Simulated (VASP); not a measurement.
Set up this calculation in VASP 6.6.1, as the native input.

```
Task                   : single point
Functional             : PBE
Potentials or basis    : VASP PAW PBE potentials, release 64 (Al, In_d)
Cutoff                 : 500 eV
k mesh                 : 4 × 4 × 4
Occupations            : gaussian, width 0.1 eV
Spin                   : no spin polarisation
Dipole correction      : no
Further INCAR settings : ALGO = Normal; EDIFF = 1e-06; NBANDS = 19
```

The structure of Al3In lies in POSCAR:

```
Al3In
1.0
    0.0000000000      3.5940663200      3.5940663200
    3.5940663200      0.0000000000      3.5940663200
    3.5940663200      3.5940663200      0.0000000000
Al In
3 1
Direct
    0.5000000000      0.5000000000      0.5000000000
    0.2500000000      0.2500000000      0.2500000000
    0.7500000000      0.7500000000      0.7500000000
    0.0000000000      0.0000000000      0.0000000000
```

The cell was generated, and may not be a known phase.

One way to write it, as run:

INCAR

```
SYSTEM = Al3In
PREC     = Accurate       ! precision mode
ENCUT    = 500            ! plane-wave cutoff, eV
EDIFF    = 1E-6           ! SCF threshold, eV
ISMEAR   = 0              ! smearing method
SIGMA    = 0.1            ! smearing width, eV
LREAL    = .False.        ! projectors in reciprocal space
LASPH    = .True.         ! aspherical terms in the spheres
NELM     = 120            ! most SCF steps
ALGO     = Normal         ! electronic algorithm
ISIF     = 2              ! what is computed and relaxed
LWAVE    = .False.        ! write WAVECAR
LCHARG   = .False.        ! write CHGCAR
GGA      = PE             ! functional
NBANDS   = 19             ! bands
GGA_COMPAT= .False.
```

KPOINTS

```
Automatic mesh
0
Gamma
  4 4 4
  0 0 0
```

Potentials or basis: VASP PAW PBE potentials, release 64 (Al, In_d).

Launch:

```sh
$ cat potpaw_PBE.64/Al/POTCAR potpaw_PBE.64/In_d/POTCAR > POTCAR
$ mpirun -np 1 vasp_std > vasp.out
```

It gave:

```json
{
  "Pressure": "-6.3 GPa",
  "Band gap on the k mesh": "zero (bands 11 and 12 overlap by 1.54 eV)"
}
```

Caveat: the k points lie up to 0.38 Å⁻¹ apart, too coarse for converged energies and pressures of a metal; spin-orbit coupling is left out, which moves the levels of the heavy elements.

Run time: 9.7 s on 1 thread of Intel Xeon 8481C (shared host), peak memory 0.23 GiB.
